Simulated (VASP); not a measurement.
Set up this calculation in VASP 6.6.1, as the native input.

```yaml
Task: single point
Functional: PBE
Potentials_or_basis: VASP PAW PBE potentials, release 64 (B, Si)
Cutoff: 420 eV
k_mesh: 4 × 4 × 1
Occupations: fermi-dirac, width 0.1 eV
Spin: no spin polarisation
Dipole_correction: no
Further_INCAR_settings: ALGO = Normal; EDIFF = 1e-06; NBANDS = 35; NELMDL = -8
```

The structure of SiB6 lies in POSCAR:

```
SiB6
1.0
   -4.1239740000      0.0000000000      0.0000000000
   -0.0243000000      4.1133320000      0.0000000000
    0.0000000000      0.0000000000    -19.3518160000
B Si
12 2
Direct
    0.4306414650      0.8360409517      0.9777191970
    0.4976128488      0.8074711694      0.7550177720
    0.8408473015      0.5556621736      0.9658096687
    0.8208971200      0.4936880855      0.7576050227
    0.4861023407      0.1524520753      0.9747999361
    0.4793731115      0.1997840194      0.7543387659
    0.2120350313      0.4637466657      0.9741207750
    0.2059927046      0.4940099656      0.7694577088
    0.5495550941      0.4683983690      0.8247837309
    0.4775938118      0.5426970155      0.5981080535
    0.5049217702      0.5013064834      0.9027539328
    0.5254351078      0.4998879254      0.6941894239
    0.9853488763      0.9490063044      0.8552731692
    0.9915496939      0.9639029867      0.6347167625
```

One way to write it, as run:

INCAR

```
SYSTEM = SiB6
ALGO     = Normal         ! electronic algorithm
EDIFF    = 1E-6           ! SCF threshold, eV
ENCUT    = 420            ! plane-wave cutoff, eV
GGA      = PE             ! functional
GGA_COMPAT= .FALSE.      
ISIF     = 2              ! what is computed and relaxed
ISMEAR   = -1             ! smearing method
LASPH    = .TRUE.         ! aspherical terms in the spheres
LCHARG   = .TRUE.         ! write CHGCAR
LELF     = .TRUE.         ! ELF
LREAL    = .FALSE.        ! projectors in reciprocal space
LVHAR    = .TRUE.       
LWAVE    = .FALSE.        ! write WAVECAR
NBANDS   = 35             ! bands
NELM     = 120            ! most SCF steps
NELMDL   = -8           
PREC     = Accurate       ! precision mode
SIGMA    = 0.1            ! smearing width, eV
```

KPOINTS

```
k-points
0
G
  4 4 1
  0 0 0
```

Potentials or basis: VASP PAW PBE potentials, release 64 (B, Si).

The run is started by

```sh
$ cat potpaw_PBE.64/B/POTCAR potpaw_PBE.64/Si/POTCAR > POTCAR
$ mpirun -np 1 vasp_std > vasp.out
```

It gave:

```yaml
Largest_force: 13.248 eV/Å
Band_gap_on_the_k_mesh: zero (bands 22 and 23 overlap by 0.34 eV)
```

Caveat: the k points lie up to 0.38 Å⁻¹ apart; there is no dipole correction, which matters where the two faces differ.

It took 3.2 min on 1 thread of Intel Xeon 8259CL, on a shared host, peak memory 0.33 GiB.
